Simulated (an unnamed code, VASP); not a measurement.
**Two plane-wave programs on AlN**

File INCAR:

```
PREC     = Accurate       # precision mode
ENCUT    = 520            # plane-wave cutoff, eV
EDIFF    = 1E-6           # SCF threshold, eV
ISMEAR   = 0              # smearing method
SIGMA    = 0.05           # smearing width, eV
LREAL    = Auto         
LASPH    = True           # aspherical terms in the spheres
NELM     = 100            # most SCF steps
ALGO     = Normal         # electronic algorithm
ISIF     = 2              # what is computed and relaxed
LWAVE    = False          # write WAVECAR
LCHARG   = False          # write CHGCAR
GGA      = PE             # functional
NBANDS   = 46             # bands
```

KPOINTS

```
Automatic mesh
0
Gamma
  4 8 3
```

The input POSCAR:

```
AlN
1.0
   -1.5651197814     -2.7108669814      5.0179796556
    1.5651197814     -2.7108669814      0.0000000000
    7.8255989073     -1.6265201888      9.0323633801
Al N
8 8
Direct
    0.5894707946      0.9206432311      0.0981155127
    0.2394707946     -0.1793567689      0.8481155127
    0.1394707946      0.2206432311      0.3481155127
   -0.3105292054      0.5206432311      0.5981155127
    0.7144707946      0.0039765645      0.3064488460
    0.1644707946      0.7039765645      0.0564488460
    0.2644707946      0.3039765645      0.5564488460
   -0.1855292054     -0.3960234355      0.8064488460
    0.7993192054      0.6535634355      0.1935011540
   -0.5506807946     -0.4464365645      0.9435011540
    0.3493192054     -0.0464365645      0.4435011540
   -0.1006807946      0.2535634355      0.6935011540
   -0.0756807946     -0.2631032311      0.4018344873
    0.3743192054      0.4368967689      0.1518344873
    0.4743192054      0.0368967689      0.6518344873
    0.0243192054     -0.6631032311      0.9018344873
```

Input for the unnamed code:

```yaml
crystal:
  lattice:
    - [-1.5651197814, -2.7108669814, 5.0179796556]
    - [1.5651197814, -2.7108669814, 0.0]
    - [7.8255989073, -1.6265201888, 9.0323633801]
  atoms:
    - { symbol: Al, position: [0.5894707946, 0.9206432311, 0.0981155127] }
    - { symbol: Al, position: [0.2394707946, -0.1793567689, 0.8481155127] }
    - { symbol: Al, position: [0.1394707946, 0.2206432311, 0.3481155127] }
    - { symbol: Al, position: [-0.3105292054, 0.5206432311, 0.5981155127] }
    - { symbol: Al, position: [0.7144707946, 0.0039765645, 0.306448846] }
    - { symbol: Al, position: [0.1644707946, 0.7039765645, 0.056448846] }
    - { symbol: Al, position: [0.2644707946, 0.3039765645, 0.556448846] }
    - { symbol: Al, position: [-0.1855292054, -0.3960234355, 0.806448846] }
    - { symbol: "N", position: [0.7993192054, 0.6535634355, 0.193501154] }
    - { symbol: "N", position: [-0.5506807946, -0.4464365645, 0.943501154] }
    - { symbol: "N", position: [0.3493192054, -0.0464365645, 0.443501154] }
    - { symbol: "N", position: [-0.1006807946, 0.2535634355, 0.693501154] }
    - { symbol: "N", position: [-0.0756807946, -0.2631032311, 0.4018344873] }
    - { symbol: "N", position: [0.3743192054, 0.4368967689, 0.1518344873] }
    - { symbol: "N", position: [0.4743192054, 0.0368967689, 0.6518344873] }
    - { symbol: "N", position: [0.0243192054, -0.6631032311, 0.9018344873] }
basis:
  ecutwfc: 420
kpoints:
  mp_grid: { grid: [4, 8, 3] }
hamiltonian:
  xc: pbe
scf:
  occupations: { method: gaussian, width: 0.05 }
output:
  forces: true
  stress: true
  eigenvalues: true
```

Alike in both runs: task single point; functional PBE; k mesh 4 × 8 × 3; occupations gaussian, width 0.05 eV; no spin polarisation.

|  | VASP | unnamed code |
| --- | --- | --- |
| version | VASP 6.6.1 | unnamed code |
| potentials or method | VASP PAW PBE potentials, release 64 (Al, N) | scalar-relativistic, plane waves, PAW |
| plane-wave cutoff (eV) | 520 | 420 |
| valence electrons in the cell | 64 | 64 |

```tsv
	VASP	unnamed code	unnamed code less VASP
gap on the k mesh at the Fermi level (eV)	1.53	1.54	+0.005
least direct gap on the mesh (eV)	1.53	1.54	+0.005
pressure (GPa)	5.0	5.2	+0.20
traceless stress, the component that is largest in VASP (GPa)	13.88	13.89	+0.009
rms of the force components (eV/Å)	1.979	1.966	-0.0132
```

Atom by atom the forces differ by 0.017 eV/Å (rms over components).

Run times:

- unnamed code: 7.2 s of wall time on 2 threads of an Intel Xeon Platinum 8581C (Emerald Rapids), started by `dft run input.yaml --threads 2 --pin off --max-ram 5120MiB --backend cpu --events-out ev --progress --plain --runs-dir out`.

Each time is that of a single run on a host shared with other jobs, which can slow it. A run may also have computed things that aren't shown. The unnamed code was a development build.
